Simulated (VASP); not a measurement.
# SiSeS in VASP: a series of runs

The runs below take SiSeS through single point, with PBE+D3(BJ).

Program: VASP 6.6.1. These are calculated values, not measurements. Logs are shortened: lines on timing, memory, paths and dates and some standing lists are left out, and cuts for length are marked.

## (1) The cell of the first run

The cell holds a slab with vacuum, 6 atoms: a = 3.301 Å, b = 3.301 Å, c = 23.622 Å, α = 90.00°, β = 90.00°, γ = 120.00°.

## (2) Single point, PBE+D3(BJ) (layers slid over each other)

INCAR

```
PREC = Accurate ; ENCUT = 400
EDIFF = 1E-6 ; ISMEAR = 0
SIGMA = 0.1 ; LREAL = False
LASPH = True ; NELM = 120
ALGO = Normal ; ISIF = 2
LWAVE = False ; LCHARG = True
LDIPOL = True ; IDIPOL = 3
DIPOL = 0.5 0.5 0.388 ; GGA = PE
IVDW = 12 ; LELF = True
LVHAR = True ; LVACPOTAV = True
NBANDS = 25 ; GGA_COMPAT = False
NELMDL = -8
```

KPOINTS

```
Automatic mesh
0
Gamma
  12 12 1
```

POSCAR

```
SiSeS
1.0
    3.3009977352      0.0000000000      0.0000000000
   -1.6504988676      2.8587478966      0.0000000000
    0.0000000000      0.0000000000     23.6224289082
Si S Se
2 2 2
Direct
    0.0000000000      0.0000000000      0.2598145224
    1.0000000000      1.0000000000      0.5223283595
    0.3333333333      0.6666666667      0.3200862402
    0.6666666667      0.3333333333      0.5826000773
    0.3333333333      0.6666666667      0.1904969221
    0.6666666667      0.3333333333      0.4530107592
```

Potentials or basis: VASP PAW PBE potentials, release 64 (Si, S, Se).

On the command line:

```console
cat potpaw_PBE.64/Si/POTCAR potpaw_PBE.64/S/POTCAR potpaw_PBE.64/Se/POTCAR > POTCAR
mpirun -np 1 vasp_std > vasp.out
```

OUTCAR:

```text
PREC = Accurate
   ENCUT = 400
   EDIFF = 1E-6
   ISMEAR = 0
   LREAL = False
   LASPH = True
   NELM = 120
   ISIF = 2
   GGA = PE
   IVDW = 12
   NELMDL = -8
 IVDW          = 12

 ion  position               nearest neighbor table
   1  0.000  0.000  0.260-   3 2.38   3 2.38   3 2.38   5 2.51   5 2.51   5 2.51
   2  0.000  0.000  0.522-   4 2.38   4 2.38   4 2.38   6 2.51   6 2.51   6 2.51
   3  0.333  0.667  0.320-   1 2.38   1 2.38   1 2.38
   4  0.667  0.333  0.583-   2 2.38   2 2.38   2 2.38
   5  0.333  0.667  0.190-   1 2.51   1 2.51   1 2.51
   6  0.667  0.333  0.453-   2 2.51   2 2.51   2 2.51

  LATTYP: Found a hexagonal cell.
 ALAT       =     3.3009977352
 C/A-ratio  =     7.1561481719

  Lattice vectors:

 A1 = (   3.3009977352,   0.0000000000,   0.0000000000)
 A2 = (  -1.6504988676,   2.8587478966,   0.0000000000)
 A3 = (   0.0000000000,   0.0000000000,  23.6224289082)

Analysis of symmetry for initial positions (statically):
=====================================================================
 Subroutine PRICEL returns:
 Original cell was already a primitive cell.

 Routine SETGRP: Setting up the symmetry group for a
 hexagonal supercell.

 Subroutine GETGRP returns: Found  6 space group operations
 (whereof  6 operations were pure point group operations)
 out of a pool of 24 trial point group operations.

The static configuration has the point symmetry C_3v.

Analysis of symmetry for dynamics (positions and initial velocities):
=====================================================================
 Subroutine PRICEL returns:
 Original cell was already a primitive cell.

 Routine SETGRP: Setting up the symmetry group for a
 hexagonal supercell.

 Subroutine GETGRP returns: Found  6 space group operations
 (whereof  6 operations were pure point group operations)
 out of a pool of 24 trial point group operations.

The dynamic configuration has the point symmetry C_3v.

 Subroutine INISYM returns: Found  6 space group operations
 (whereof  6 operations are pure point group operations),
 and found     1 'primitive' translations

----------------------------------------------------------------------------------------

                                     Primitive cell

  volume of cell :     222.9183

  direct lattice vectors                    reciprocal lattice vectors
     3.300997735  0.000000000  0.000000000     0.302938711  0.174901747  0.000000000
    -1.650498868  2.858747897  0.000000000     0.000000000  0.349803493  0.000000000
     0.000000000  0.000000000 23.622428908     0.000000000  0.000000000  0.042332649

  length of vectors
     3.300997735  3.300997735 23.622428908     0.349803493  0.349803493  0.042332649

  position of ions in fractional coordinates (direct lattice)
     0.000000000  0.000000000  0.259814522
     0.000000000  0.000000000  0.522328360
     0.333333333  0.666666667  0.320086240
     0.666666667  0.333333333  0.582600077
     0.333333333  0.666666667  0.190496922
     0.666666667  0.333333333  0.453010759

  ion indices of the primitive-cell ions
   primitive index   ion index
                 1           1
                 2           2
                 3           3
                 4           4
                 5           5
                 6           6

----------------------------------------------------------------------------------------

 KPOINTS: Automatic mesh

Automatic generation of k-mesh.
 Grid dimensions read from file:
 generate k-points for:   12   12    1

 Generating k-lattice:

  Cartesian coordinates                     Fractional coordinates (reciprocal lattice)
     0.025244893  0.014575146  0.000000000     0.083333333  0.000000000  0.000000000
     0.000000000  0.029150291  0.000000000     0.000000000  0.083333333  0.000000000
     0.000000000  0.000000000  0.042332649     0.000000000  0.000000000  1.000000000

  Length of vectors
     0.029150291  0.029150291  0.042332649

  Shift w.r.t. Gamma in fractional coordinates (k-lattice)
     0.000000000  0.000000000  0.000000000

 Subroutine IBZKPT returns following result:
 ===========================================

 Found     19 irreducible k-points:

 Following reciprocal coordinates:
            Coordinates               Weight
  0.000000  0.000000  0.000000      1.000000
  0.083333  0.000000  0.000000      6.000000
  0.166667  0.000000  0.000000      6.000000
  0.250000  0.000000  0.000000      6.000000
  0.333333  0.000000  0.000000      6.000000
  0.416667 -0.000000  0.000000      6.000000
[... 11 lines left out ...]
  0.333333  0.250000  0.000000     12.000000
  0.333333  0.333333  0.000000      2.000000
   k-points           NKPTS =     19   k-points in BZ     NKDIM =     19   number of bands    NBANDS=     25
   number of dos      NEDOS =    301   number of ions     NIONS =      6
   total plane-waves  NPLWV =  92160
   dimension x,y,z NGX =    24 NGY =   24 NGZ =  160
   dimension x,y,z NGXF=    48 NGYF=   48 NGZF=  320
   ions per type =               2   2   2
   NGX,Y,Z   is equivalent  to a cutoff of  12.09, 12.09, 11.26 a.u.
   NGXF,Y,Z  is equivalent  to a cutoff of  24.17, 24.17, 22.52 a.u.
 SYSTEM =  unknown system
   PREC   = accura    normal or accurate (medium, high low for compatibility)
   ISTART =      0    job   : 0-new  1-cont  2-samecut
   ICHARG =      2    charge: 1-file 2-atom 10-const
   ISPIN  =      1    spin polarized calculation?
   LNONCOLLINEAR =      F non collinear calculations
   LSORBIT =      F    spin-orbit coupling
   LASPH  =      T    aspherical Exc in radial PAW
   ENCUT  =  400.0 eV  29.40 Ry    5.42 a.u.   5.38  5.38 38.52*2*pi/ulx,y,z
   NELM   =    120;   NELMIN=  2; NELMDL= -8     # of ELM steps
   EDIFF  = 0.1E-05   stopping-criterion for ELM
   LREAL  =      F    real-space projection
[... 7 lines left out ...]
   TEBEG  =    0.0;   TEEND  =   0.0 temperature during run
   PSTRESS=    0.0 pullay stress
   NELECT =      32.0000    total number of electrons
   NUPDOWN=      -1.0000    fix difference up-down
   EMIN   =  10.00;   EMAX   =-10.00  energy-range for DOS
   EFERMI =   0.00;   METHOD = LEGACY
   ISMEAR =     0;   SIGMA  =   0.10  broadening in eV -4-tet -1-fermi 0-gaus
   EFERMI_NEDOS =   21; number of points for ismear=-14 and -15
   IALGO  =     38    algorithm
   IMIX   =      4    mixing-type and parameters
     AMIX     =   0.40;   BMIX     =  1.00
     AMIX_MAG =   1.60;   BMIX_MAG =  1.00
  volume/ion in A,a.u.               =      37.15       250.72
  Fermi-wavevector in a.u.,A,eV,Ry     =   0.857188  1.619851  9.997179  0.734772
  Thomas-Fermi vector in A             =   1.974204
   LORBIT       =      0    0 simple, 1 ext, 2 COOP (PROOUT), +10 PAW based schemes
   GGA     = PE    functional components
   LHFCALC =     F    Hartree Fock is set to
   AEXX    =    0.0000 exact exchange contribution
   IVDW    =    12    specifies the selected vdW correction
   LEPSILON=     F    determine dielectric tensor
   LRPA    =     F    only Hartree local field effects (RPA)
 non-spin polarized calculation
 Gauss-broadening in eV      SIGMA  =   0.10
  energy-cutoff  :      400.00
  volume of cell :      222.92
 maximum number of plane-waves:      4109
 NGX is ok and might be reduce to    24
   NGX = 11   NGY = 11   NGZ = 77

 dipolmoment           0.000000      0.000000     -0.138322 electrons x Angstroem

 number of electron      31.9999996 magnetization

 dipolmoment           0.000000      0.000000      0.012626 electrons x Angstroem

 Free energy of the ion-electron system (eV)
  ---------------------------------------------------
  ext. energy  EPLUGINS =         0.00000000
  ---------------------------------------------------
  free energy    TOTEN  =       -25.96597625 eV

  energy without entropy =      -25.95352329  energy(sigma->0) =      -25.95974977

 E-fermi :   0.6671     XC(G=0):  -5.6209

 val. band max:        0.5970591329   @ k =   0.1667   0.0000   0.0000
 cond. band min:       0.6955498101   @ k =   0.4167   0.0833   0.0000
 fundamental gap:      0.0984906772
 Fermi energy:         0.6670672718

 k-point     1 :       0.0000    0.0000    0.0000
  band No.  band energies     occupation
      1     -15.4012      2.00000
      2     -15.3327      2.00000
      3     -13.5061      2.00000
      4     -13.3417      2.00000
      5      -7.1272      2.00000
      6      -6.5621      2.00000
[... 17 lines left out ...]
     24       5.2577      0.00000
     25       5.4731      0.00000

 k-point     2 :       0.0833    0.0000    0.0000
  band No.  band energies     occupation
      1     -15.3024      2.00000
      2     -15.2342      2.00000
      3     -13.4202      2.00000
      4     -13.2576      2.00000
      5      -7.0532      2.00000
      6      -6.5074      2.00000
[... 17 lines left out ...]
     24       5.4535      0.00000
     25       5.8448      0.00000

 k-point     3 :       0.1667    0.0000    0.0000
  band No.  band energies     occupation
      1     -15.0122      2.00000
      2     -14.9450      2.00000
      3     -13.1701      2.00000
      4     -13.0135      2.00000
      5      -6.8620      2.00000
      6      -6.3933      2.00000
[... 412 lines left out ...]
 k-point    18 :       0.3333    0.2500    0.0000
  band No.  band energies     occupation
      1     -12.8904      2.00000
      2     -12.8662      2.00000
      3     -11.5085      2.00000
      4     -11.4685      2.00000
      5      -8.1439      2.00000
      6      -8.1302      2.00000
[... 17 lines left out ...]
     24       6.7527      0.00000
     25       8.0332      0.00000

 k-point    19 :       0.3333    0.3333    0.0000
  band No.  band energies     occupation
      1     -12.7528      2.00000
      2     -12.7435      2.00000
      3     -11.4035      2.00000
      4     -11.4015      2.00000
      5      -8.1492      2.00000
      6      -8.1226      2.00000
[... 17 lines left out ...]
     24       7.3154      0.00000
     25       8.5347      0.00000

------------------------ aborting loop because EDIFF is reached ----------------------------------------

 Edisp (eV)   -1.86291

 E8    (eV) :    -0.7596

  FORCE on cell =-STRESS in cart. coord.  units (eV):
  Direction    XX          YY          ZZ          XY          YZ          ZX
  --------------------------------------------------------------------------------------
  -------------------------------------------------------------------------------------
  Total       0.16225     0.16225    -1.03903     0.00000     0.00000     0.00000
  in kB       1.16614     1.16614    -7.46782     0.00000     0.00000     0.00000
  external pressure =       -1.71 kB  Pullay stress =        0.00 kB

 VOLUME and BASIS-vectors are now :
 -----------------------------------------------------------------------------
  energy-cutoff  :      400.00
  volume of cell :      222.92
      direct lattice vectors                 reciprocal lattice vectors
     3.300997735  0.000000000  0.000000000     0.302938711  0.174901747  0.000000000
    -1.650498868  2.858747897  0.000000000     0.000000000  0.349803493  0.000000000
     0.000000000  0.000000000 23.622428908     0.000000000  0.000000000  0.042332649

 POSITION                                       TOTAL-FORCE (eV/Angst)
 -----------------------------------------------------------------------------------
      0.00000      0.00000      6.13745        -0.000000      0.000000     -0.084141
      0.00000      0.00000     12.33866        -0.000000      0.000000     -0.119373
     -0.00000      1.90583      7.56121         0.000000      0.000000      0.023282
      1.65050      0.95292     13.76243        -0.000000     -0.000000     -0.063313
     -0.00000      1.90583      4.50000        -0.000000      0.000000      0.146975
      1.65050      0.95292     10.70121         0.000000     -0.000000      0.096570
 -----------------------------------------------------------------------------------
    total drift:                               -0.000000     -0.000000      0.000135

  FREE ENERGIE OF THE ION-ELECTRON SYSTEM (eV)
  ---------------------------------------------------
  free  energy   TOTEN  =       -27.8288853441 eV

  energy  without entropy=      -27.8164323837  energy(sigma->0) =      -27.82265886

 vacuum level on the upper side and lower side of the slab         5.898         5.656
```

It took 99 s on 1 thread of Intel Xeon 8481C, shared host; peak memory 0.31 GiB.

Results:

| Item | Value |
| --- | --- |
| Free energy | -27.8289 eV |
| Largest force | 0.147 eV/Å |
| Band gap on the k mesh | zero (bands 16 and 17 overlap by 0.73 eV) |
| Dispersion energy per atom | -0.310 eV |

Forces on the atoms (eV/Å):
```
Si   0.000  0.000 -0.084
Si   0.000  0.000 -0.119
S    0.000  0.000  0.023
S    0.000  0.000 -0.063
Se   0.000  0.000  0.147
Se   0.000  0.000  0.097
```

Caveat: the cell differs from its parent crystal (layers slid over each other).

## (3) Single point, PBE+D3(BJ)

INCAR

```
PREC     = Accurate       # precision mode
ENCUT    = 400            # plane-wave cutoff, eV
EDIFF    = 1E-6           # SCF threshold, eV
ISMEAR   = 0              # smearing method
SIGMA    = 0.1            # smearing width, eV
LREAL    = F              # projectors in reciprocal space
LASPH    = T              # aspherical terms in the spheres
NELM     = 120            # most SCF steps
ALGO     = Normal         # electronic algorithm
ISIF     = 2              # what is computed and relaxed
LWAVE    = F              # write WAVECAR
LCHARG   = F              # write CHGCAR
LDIPOL   = T            
IDIPOL   = 3            
DIPOL    = 0.5 0.5 0.420
GGA      = PE             # functional
IVDW     = 12             # dispersion correction
NBANDS   = 25             # bands
GGA_COMPAT= F            
NELMDL   = -8
```

KPOINTS is that of step 2.

POSCAR

```
SiSeS
1.0
    3.3009977352      0.0000000000      0.0000000000
   -1.6504988676      2.8587478966      0.0000000000
    0.0000000000      0.0000000000     23.6224289082
Si S Se
2 2 2
Direct
    0.0000000000      0.0000000000      0.2598145224
    0.6666666667      1.3333333333      0.5870973130
    0.3333333333      0.6666666667      0.3200862402
    0.3333333333      0.6666666667      0.6473690308
    0.3333333333      0.6666666667      0.1904969221
    0.3333333333      0.6666666667      0.5177797127
```

Potentials or basis: VASP PAW PBE potentials, release 64 (Si, S, Se).

On the command line:

```console
cat potpaw_PBE.64/Si/POTCAR potpaw_PBE.64/S/POTCAR potpaw_PBE.64/Se/POTCAR > POTCAR
mpirun -np 1 vasp_std > vasp.out
```

Run time: 2 min. Hardware: 1 thread of Intel Xeon 8481C, shared host; peak memory 0.31 GiB.

It converged, with:

```yaml
Free_energy: -27.6755 eV
Largest_force: 0.053 eV/Å
Band_gap_on_the_k_mesh: zero (bands 16 and 17 overlap by 0.80 eV)
Dispersion_energy_per_atom: -0.283 eV
```

Forces on the atoms (eV/Å):
```
Si   0.000  0.000 -0.007
Si   0.000  0.000 -0.025
S    0.000  0.000  0.015
S    0.000  0.000 -0.037
Se   0.000  0.000  0.053
Se   0.000  0.000  0.001
```

Levels at points of the mesh, in eV from the Fermi level:
| k point | band 13 | band 14 | band 15 | band 16 | band 17 | band 18 | band 19 | band 20 |
| --- | --- | --- | --- | --- | --- | --- | --- | --- |
| (0.00, 0.00, 0.00) | 0.47 | 0.47 | 0.47 | 0.47 | 1.39 | 1.60 | 3.65 | 3.65 |
| (0.50, 0.00, 0.00) | -1.16 | -1.16 | -1.15 | -1.04 | -0.32 | -0.28 | 1.33 | 1.34 |

## (4) Single point, PBE+D3(BJ) (layers slid over each other)

INCAR

```
SYSTEM = SiSeS
PREC = Accurate ; ENCUT = 400
EDIFF = 1E-6 ; ISMEAR = 0
SIGMA = 0.1 ; LREAL = .FALSE.
LASPH = .TRUE. ; NELM = 120
ALGO = Normal ; ISIF = 2
LWAVE = .FALSE. ; LCHARG = .TRUE.
LDIPOL = .TRUE. ; IDIPOL = 3
DIPOL = 0.5 0.5 0.393 ; GGA = PE
IVDW = 12 ; LELF = .TRUE.
LVHAR = .TRUE. ; LVACPOTAV = .TRUE.
NBANDS = 25 ; GGA_COMPAT = .FALSE.
NELMDL = -8
```

KPOINTS

```
Automatic mesh
0
G
  12 12 1
  0 0 0
```

POSCAR

```
SiSeS
1.0
    3.3009977352      0.0000000000      0.0000000000
   -1.6504988676      2.8587478966      0.0000000000
    0.0000000000      0.0000000000     23.6224289082
Si S Se
2 2 2
Direct
    0.0000000000      0.0000000000      0.2598145224
    1.3333333333      0.6666666667      0.5329115218
    0.3333333333      0.6666666667      0.3200862402
    1.0000000000      0.0000000000      0.5931832397
    0.3333333333      0.6666666667      0.1904969221
    1.0000000000      0.0000000000      0.4635939216
```

On the command line:

```console
cat potpaw_PBE.64/Si/POTCAR potpaw_PBE.64/S/POTCAR potpaw_PBE.64/Se/POTCAR > POTCAR
mpirun -np 1 vasp_std > vasp.out
```

Run time: 2.5 min. Hardware: 1 thread of Intel Xeon (Emerald Rapids), shared host; peak memory 0.31 GiB.

The run converged. Its results:

```yaml
Free_energy: -27.8181 eV
Largest_force: 0.103 eV/Å
Band_gap_on_the_k_mesh: zero (bands 16 and 17 overlap by 0.90 eV)
Dispersion_energy_per_atom: -0.304 eV
```

Forces in eV/Å, atoms in the order of the input:
```
Si   0.000  0.000 -0.002
Si   0.000  0.000 -0.033
S    0.000  0.000  0.103
S    0.000  0.000 -0.023
Se   0.000  0.000  0.042
Se   0.000  0.000 -0.086
```

Levels at points of the mesh, in eV from the Fermi level:
```
           k point  band 13  band 14  band 15  band 16  band 17  band 18  band 19  band 20
(0.00, 0.00, 0.00)     0.46     0.46     0.49     0.49     1.33     1.78     3.65     3.65
(0.50, 0.00, 0.00)    -1.30    -1.19    -1.12    -1.00    -0.41    -0.13     1.29     1.42
```

Caveat: the cell differs from its parent crystal (layers slid over each other).

## (5) Summary

| cell | gap on the mesh (eV) | largest force (eV/Å) |
| --- | --- | --- |
| as given, atomic positions A | none | 0.15 |
| as given, atomic positions B | none | 0.05 |
| as given, atomic positions C | none | 0.10 |

Alike in all rows: task single point; level PBE+D3(BJ); potentials or basis VASP PAW PBE potentials, release 64 (Si, S, Se); no spin polarisation; k mesh 12 × 12 × 1; cutoff (eV) 400; smearing gaussian 0.1 eV.

Total energies depend on the potentials used, so only differences within one code and one set of settings carry meaning.

The gap in the log of VASP goes by the Fermi energy; the results here count the filled bands.